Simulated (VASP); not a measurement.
C: single point with PBEsol

C, a slab with vacuum:

```xyz
10
Lattice="2.5128 0.0000 0.0000 0.0000 2.5128 0.0000 0.0000 0.0000 21.9958" Properties=species:S:1:pos:R:3 pbc="T T T"
C     0.0000    0.0000    7.0792
C     0.0000    1.2564    7.8622
C     1.2564    1.2564    8.7851
C     1.2564    2.5128    9.6619
C     0.0000    0.0000   10.5552
C     0.0000    1.2564   11.4406
C     1.2564    1.2564   12.3339
C     1.2564    0.0000   13.2106
C     0.0000    0.0000   14.1336
C     0.0000    1.2564   14.9166
```

```json
{
 "Program": "VASP 6.6.1",
 "Task": "single point",
 "Functional": "PBEsol",
 "Potentials or basis": "VASP PAW PBE potentials, release 64 (C)",
 "Cutoff": "520 eV",
 "k mesh": "10 × 10 × 1",
 "Occupations": "gaussian, width 0.03 eV",
 "Spin": "no spin polarisation"
}
```

* Largest force: 0.068 eV/Å
* Band gap on the k mesh: zero (bands 20 and 21 overlap by 0.39 eV)

Forces in eV/Å, atoms in the order of the input:
```
C    0.000  0.000 -0.068
C    0.000  0.000  0.015
C    0.000  0.000 -0.006
C    0.000  0.000  0.003
C    0.000  0.000 -0.003
C    0.000  0.000  0.003
C    0.000  0.000 -0.003
C    0.000  0.000  0.006
C    0.000  0.000 -0.015
C    0.000  0.000  0.068
```

Levels at points of the mesh, in eV from the Fermi level:
| k point | band 16 | band 17 | band 18 | band 19 | band 20 | band 21 | band 22 | band 23 | band 24 | band 25 |
| --- | --- | --- | --- | --- | --- | --- | --- | --- | --- | --- |
| (0.00, 0.00, 0.00) | -2.32 | -1.81 | -1.19 | -0.13 | 0.23 | 3.11 | 3.93 | 3.95 | 3.95 | 4.77 |
| (0.50, 0.00, 0.00) | -3.47 | -3.38 | -3.36 | -0.63 | -0.29 | 0.47 | 0.65 | 7.66 | 7.67 | 7.99 |
| (0.00, 0.50, 0.00) | -3.34 | -2.85 | -2.85 | -1.22 | -1.22 | 4.02 | 4.03 | 7.74 | 7.74 | 8.32 |
| (0.50, 0.50, 0.00) | -7.28 | -6.77 | -6.77 | -1.86 | -1.86 | -0.17 | -0.17 | 5.56 | 5.56 | 5.60 |

Wall time 4.5 min on 1 thread of Intel Xeon 8259CL, on a shared host, peak memory 0.29 GiB.

Caveat: the PAW data sets were made with another functional, which shifts forces and pressure a little.
